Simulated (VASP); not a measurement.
# Te2Pb3Se (P-3m1) in VASP: a series of runs

Te2Pb3Se is run at these levels: PBE; tasks: single point, relaxation of cell and atoms.

All numbers are computed with VASP 6.6.1; they aren't measurements. Logs are shortened: lines on timing, memory, paths and dates and some standing lists are left out, and cuts for length are marked.

### Step 1. The cell of the first run

The structure is trigonal, space group P-3m1 (No. 164). The conventional cell has a = 4.706 Å, b = 4.706 Å, c = 11.538 Å, α = 90.00°, β = 90.00°, γ = 120.00°. Within 4.4 Å of Te (site symmetry 3m) lie 6 Pb at 3.37 to 3.38 Å. Pb (site symmetry 3m) has 3 Se at 3.24 Å and 3 Te at 3.38 Å and 3 Pb at 4.47 Å within 4.5 Å. Pb (site symmetry -3m) has 6 Te at 3.37 Å within 4.4 Å. Within 4.3 Å of Se (site symmetry -3m) lie 6 Pb at 3.24 Å.

### Step 2. Single point, PBE (36.89 Å³/atom)

File INCAR:

```
PREC     = Accurate       # precision mode
ENCUT    = 520            # plane-wave cutoff, eV
EDIFF    = 1E-7           # SCF threshold, eV
ISMEAR   = 0              # smearing method
SIGMA    = 0.02           # smearing width, eV
LREAL    = False          # projectors in reciprocal space
LASPH    = True           # aspherical terms in the spheres
NELM     = 80             # most SCF steps
ALGO     = Normal         # electronic algorithm
ISIF     = 2              # what is computed and relaxed
LWAVE    = False          # write WAVECAR
LCHARG   = False          # write CHGCAR
GGA      = PE             # functional
NBANDS   = 39             # bands
```

File KPOINTS:

```
Automatic mesh
0
Gamma
  6 6 4
```

File POSCAR:

```
Te2Pb3Se
1.0
    4.7063661930      0.0000000000      0.0000000000
   -2.3531830965      4.0758326826      0.0000000000
    0.0000000000      0.0000000000     11.5380691217
Te Pb Se
2 3 1
Direct
    0.3333333333      0.6666666667      0.6728621674
    0.6666666667      0.3333333333      0.3271378326
    0.6666666667      0.3333333333      0.8464196959
    0.0000000000      0.0000000000      0.5000000000
    0.3333333333      0.6666666667      0.1535803041
    0.0000000000      0.0000000000      0.0000000000
```

Potentials or basis: VASP PAW PBE potentials, release 64 (Te, Pb_d, Se).

The run is started by

```console
$ cat potpaw_PBE.64/Te/POTCAR potpaw_PBE.64/Pb_d/POTCAR potpaw_PBE.64/Se/POTCAR > POTCAR
$ mpirun -np 1 vasp_std > vasp.out
```

OUTCAR:

```text
PREC = Accurate
   ENCUT = 520
   EDIFF = 1E-7
   ISMEAR = 0
   LREAL = False
   LASPH = True
   NELM = 80
   ISIF = 2
   GGA = PE

 ion  position               nearest neighbor table
   1  0.333  0.667  0.673-   4 3.37   4 3.37   4 3.37   3 3.38   3 3.38   3 3.38
   2  0.667  0.333  0.327-   4 3.37   4 3.37   4 3.37   5 3.38   5 3.38   5 3.38
   3  0.667  0.333  0.846-   6 3.24   6 3.24   6 3.24   1 3.38   1 3.38   1 3.38
   4  0.000  0.000  0.500-   1 3.37   2 3.37   1 3.37   2 3.37   2 3.37   1 3.37
   5  0.333  0.667  0.154-   6 3.24   6 3.24   6 3.24   2 3.38   2 3.38   2 3.38
   6  0.000  0.000  0.000-   3 3.24   5 3.24   5 3.24   3 3.24   3 3.24   5 3.24

  LATTYP: Found a hexagonal cell.
 ALAT       =     4.7063661930
 C/A-ratio  =     2.4515876259

  Lattice vectors:

 A1 = (   4.7063661930,   0.0000000000,   0.0000000000)
 A2 = (  -2.3531830965,   4.0758326826,   0.0000000000)
 A3 = (   0.0000000000,   0.0000000000,  11.5380691217)

Analysis of symmetry for initial positions (statically):
=====================================================================
 Subroutine PRICEL returns:
 Original cell was already a primitive cell.

 Routine SETGRP: Setting up the symmetry group for a
 hexagonal supercell.

 Subroutine GETGRP returns: Found 12 space group operations
 (whereof 12 operations were pure point group operations)
 out of a pool of 24 trial point group operations.

The static configuration has the point symmetry D_3d.

Analysis of symmetry for dynamics (positions and initial velocities):
=====================================================================
 Subroutine PRICEL returns:
 Original cell was already a primitive cell.

 Routine SETGRP: Setting up the symmetry group for a
 hexagonal supercell.

 Subroutine GETGRP returns: Found 12 space group operations
 (whereof 12 operations were pure point group operations)
 out of a pool of 24 trial point group operations.

The dynamic configuration has the point symmetry D_3d.

 Subroutine INISYM returns: Found 12 space group operations
 (whereof 12 operations are pure point group operations),
 and found     1 'primitive' translations

----------------------------------------------------------------------------------------

                                     Primitive cell

  volume of cell :     221.3274

  direct lattice vectors                    reciprocal lattice vectors
     4.706366193  0.000000000  0.000000000     0.212478154  0.122674319  0.000000000
    -2.353183097  4.075832683  0.000000000     0.000000000  0.245348639  0.000000000
     0.000000000  0.000000000 11.538069122     0.000000000  0.000000000  0.086669614

  length of vectors
     4.706366193  4.706366193 11.538069122     0.245348639  0.245348639  0.086669614

  position of ions in fractional coordinates (direct lattice)
     0.333333333  0.666666667  0.672862167
     0.666666667  0.333333333  0.327137833
     0.666666667  0.333333333  0.846419696
     0.000000000  0.000000000  0.500000000
     0.333333333  0.666666667  0.153580304
     0.000000000  0.000000000  0.000000000

  ion indices of the primitive-cell ions
   primitive index   ion index
                 1           1
                 2           2
                 3           3
                 4           4
                 5           5
                 6           6

----------------------------------------------------------------------------------------

 KPOINTS: Automatic mesh

Automatic generation of k-mesh.
 Grid dimensions read from file:
 generate k-points for:    6    6    4

 Generating k-lattice:

  Cartesian coordinates                     Fractional coordinates (reciprocal lattice)
     0.035413026  0.020445720  0.000000000     0.166666667 -0.000000000  0.000000000
     0.000000000  0.040891440  0.000000000     0.000000000  0.166666667  0.000000000
     0.000000000  0.000000000  0.021667404     0.000000000  0.000000000  0.250000000

  Length of vectors
     0.040891440  0.040891440  0.021667404

  Shift w.r.t. Gamma in fractional coordinates (k-lattice)
     0.000000000  0.000000000  0.000000000

 Subroutine IBZKPT returns following result:
 ===========================================

 Found     24 irreducible k-points:

 Following reciprocal coordinates:
            Coordinates               Weight
  0.000000  0.000000  0.000000      1.000000
  0.166667  0.000000  0.000000      6.000000
  0.333333 -0.000000  0.000000      6.000000
  0.500000 -0.000000  0.000000      3.000000
  0.166667  0.166667  0.000000      6.000000
  0.333333  0.166667  0.000000     12.000000
[... 16 lines left out ...]
  0.333333  0.166667  0.500000     12.000000
  0.333333  0.333333  0.500000      2.000000
   k-points           NKPTS =     24   k-points in BZ     NKDIM =     24   number of bands    NBANDS=     39
   number of dos      NEDOS =    301   number of ions     NIONS =      6
   total plane-waves  NPLWV = 116640
   dimension x,y,z NGX =    36 NGY =   36 NGZ =   90
   dimension x,y,z NGXF=    72 NGYF=   72 NGZF=  180
   ions per type =               2   3   1
   NGX,Y,Z   is equivalent  to a cutoff of  12.72, 12.72, 12.97 a.u.
   NGXF,Y,Z  is equivalent  to a cutoff of  25.43, 25.43, 25.94 a.u.
 SYSTEM =  unknown system
   PREC   = accura    normal or accurate (medium, high low for compatibility)
   ISTART =      0    job   : 0-new  1-cont  2-samecut
   ICHARG =      2    charge: 1-file 2-atom 10-const
   ISPIN  =      1    spin polarized calculation?
   LNONCOLLINEAR =      F non collinear calculations
   LSORBIT =      F    spin-orbit coupling
   LASPH  =      T    aspherical Exc in radial PAW
   ENCUT  =  520.0 eV  38.22 Ry    6.18 a.u.   8.75  8.75 21.45*2*pi/ulx,y,z
   NELM   =     80;   NELMIN=  2; NELMDL= -5     # of ELM steps
   EDIFF  = 0.1E-06   stopping-criterion for ELM
   LREAL  =      F    real-space projection
   EDIFFG = 0.1E-05   stopping-criterion for IOM
   NSW    =      0    number of steps for IOM
   IBRION =     -1    ionic relax: 0-MD 1-quasi-New 2-CG
   NFREE  =      0    steps in history (QN), initial steepest desc. (CG)
   ISIF   =      2    stress and relaxation
   ISYM   =      2    0-nonsym 1-usesym 2-fastsym
   POTIM  = 0.5000    time-step for ionic-motion
   TEBEG  =    0.0;   TEEND  =   0.0 temperature during run
   PSTRESS=    0.0 pullay stress
   NELECT =      60.0000    total number of electrons
   NUPDOWN=      -1.0000    fix difference up-down
   EMIN   =  10.00;   EMAX   =-10.00  energy-range for DOS
   EFERMI =   0.00;   METHOD = LEGACY
   ISMEAR =     0;   SIGMA  =   0.02  broadening in eV -4-tet -1-fermi 0-gaus
   EFERMI_NEDOS =   21; number of points for ismear=-14 and -15
   IALGO  =     38    algorithm
   IMIX   =      4    mixing-type and parameters
     AMIX     =   0.40;   BMIX     =  1.00
     AMIX_MAG =   1.60;   BMIX_MAG =  1.00
  volume/ion in A,a.u.               =      36.89       248.93
  Fermi-wavevector in a.u.,A,eV,Ry     =   1.059531  2.002223 15.273970  1.122605
  Thomas-Fermi vector in A             =   2.194879
   LORBIT       =      0    0 simple, 1 ext, 2 COOP (PROOUT), +10 PAW based schemes
   GGA     = PE    functional components
   LHFCALC =     F    Hartree Fock is set to
   AEXX    =    0.0000 exact exchange contribution
   IVDW    =     0    specifies the selected vdW correction
   LEPSILON=     F    determine dielectric tensor
   LRPA    =     F    only Hartree local field effects (RPA)
 non-spin polarized calculation
 Gauss-broadening in eV      SIGMA  =   0.02
  energy-cutoff  :      520.00
  volume of cell :      221.33
 maximum number of plane-waves:      5994
 NGX is ok and might be reduce to    36

 number of electron      60.0000008 magnetization

 Free energy of the ion-electron system (eV)
  ---------------------------------------------------
  ext. energy  EPLUGINS =         0.00000000
  ---------------------------------------------------
  free energy    TOTEN  =       -22.99198380 eV

  energy without entropy =      -22.99198380  energy(sigma->0) =      -22.99198380

 E-fermi :   3.8840     XC(G=0):  -8.7484

 val. band max:        3.7656766614   @ k =   0.0000   0.0000   0.5000
 cond. band min:       4.6269446655   @ k =   0.5000  -0.0000   0.5000
 fundamental gap:      0.8612680041
 Fermi energy:         3.8840322506

 k-point     1 :       0.0000    0.0000    0.0000
  band No.  band energies     occupation
      1     -12.8258      2.00000
      2     -12.8258      2.00000
      3     -12.8243      2.00000
      4     -12.8241      2.00000
      5     -12.8230      2.00000
      6     -12.8230      2.00000
[... 31 lines left out ...]
     38       7.8303      0.00000
     39       7.8482      0.00000

 k-point     2 :       0.1667    0.0000    0.0000
  band No.  band energies     occupation
      1     -12.8320      2.00000
      2     -12.8263      2.00000
      3     -12.8251      2.00000
      4     -12.8234      2.00000
      5     -12.8213      2.00000
      6     -12.8207      2.00000
[... 31 lines left out ...]
     38       7.4622      0.00000
     39       7.7971      0.00000

 k-point     3 :       0.3333   -0.0000    0.0000
  band No.  band energies     occupation
      1     -12.8462      2.00000
      2     -12.8296      2.00000
      3     -12.8271      2.00000
      4     -12.8267      2.00000
      5     -12.8191      2.00000
      6     -12.8163      2.00000
[... 31 lines left out ...]
     38       8.2214      0.00000
     39       8.4007      0.00000

 k-point     4 :       0.5000   -0.0000    0.0000
  band No.  band energies     occupation
      1     -12.8536      2.00000
      2     -12.8311      2.00000
      3     -12.8289      2.00000
      4     -12.8282      2.00000
      5     -12.8189      2.00000
      6     -12.8148      2.00000
[... 31 lines left out ...]
     38       8.7572      0.00000
     39       8.7591      0.00000
[... 754 lines left out ...]
     38       8.0108      0.00000
     39       8.2611      0.00000

 k-point    23 :       0.3333    0.1667    0.5000
  band No.  band energies     occupation
      1     -12.8483      2.00000
      2     -12.8324      2.00000
      3     -12.8293      2.00000
      4     -12.8251      2.00000
      5     -12.8190      2.00000
      6     -12.8169      2.00000
[... 31 lines left out ...]
     38       8.4359      0.00000
     39       8.9553      0.00000

 k-point    24 :       0.3333    0.3333    0.5000
  band No.  band energies     occupation
      1     -12.8475      2.00000
      2     -12.8320      2.00000
      3     -12.8320      2.00000
      4     -12.8191      2.00000
      5     -12.8191      2.00000
      6     -12.8173      2.00000
[... 31 lines left out ...]
     38       8.3984      0.00000
     39       8.3984      0.00000

------------------------ aborting loop because EDIFF is reached ----------------------------------------

  FORCE on cell =-STRESS in cart. coord.  units (eV):
  Direction    XX          YY          ZZ          XY          YZ          ZX
  --------------------------------------------------------------------------------------
  -------------------------------------------------------------------------------------
  Total       -4.3911487     -4.3911487     -4.3905344     -0.0000000      0.0000000      0.0000000
  in kB      -31.7872918    -31.7872918    -31.7828451     -0.0000000      0.0000000      0.0000000
  external PRESSURE =     -31.7858095 kB  Pullay stress =       0.0000000 kB

 VOLUME and BASIS-vectors are now :
 -----------------------------------------------------------------------------
  energy-cutoff  :      520.00
  volume of cell :      221.33
      direct lattice vectors                 reciprocal lattice vectors
     4.706366193  0.000000000  0.000000000     0.212478154  0.122674319  0.000000000
    -2.353183097  4.075832683  0.000000000     0.000000000  0.245348639  0.000000000
     0.000000000  0.000000000 11.538069122     0.000000000  0.000000000  0.086669614

 POSITION                                       TOTAL-FORCE (eV/Angst)
 -----------------------------------------------------------------------------------
     -0.00000      2.71722      7.76353         0.000000     -0.000000      0.000671
      2.35318      1.35861      3.77454        -0.000000      0.000000     -0.000671
      2.35318      1.35861      9.76605        -0.000000     -0.000000      0.004739
      0.00000      0.00000      5.76903         0.000000      0.000000      0.000000
     -0.00000      2.71722      1.77202         0.000000      0.000000     -0.004739
      0.00000      0.00000      0.00000         0.000000      0.000000      0.000000
 -----------------------------------------------------------------------------------
    total drift:                               -0.000000     -0.000000      0.000000

  FREE ENERGIE OF THE ION-ELECTRON SYSTEM (eV)
  ---------------------------------------------------
  free  energy   TOTEN  =       -22.9919838031 eV

  energy  without entropy=      -22.9919838031  energy(sigma->0) =      -22.99198380
```

Run time: 6.3 min. Hardware: 1 thread of Intel Xeon 8259CL, shared host; peak memory 0.45 GiB.

What came out:

* Free energy: -22.9920 eV
* Pressure: -3.2 GPa
* Largest force: 0.005 eV/Å
* Band gap on the k mesh: 0.86 eV (least direct gap 0.88 eV)

Forces in eV/Å, atoms in the order of the input:
```
Te   0.000  0.000  0.001
Te   0.000  0.000 -0.001
Pb   0.000  0.000  0.005
Pb   0.000  0.000  0.000
Pb   0.000  0.000 -0.005
Se   0.000  0.000  0.000
```

Caveat: the cell stands under tension; spin-orbit coupling is left out, which moves the levels of the heavy elements. A k mesh can miss the band edges.

(Part 1 of 2 ends here.)
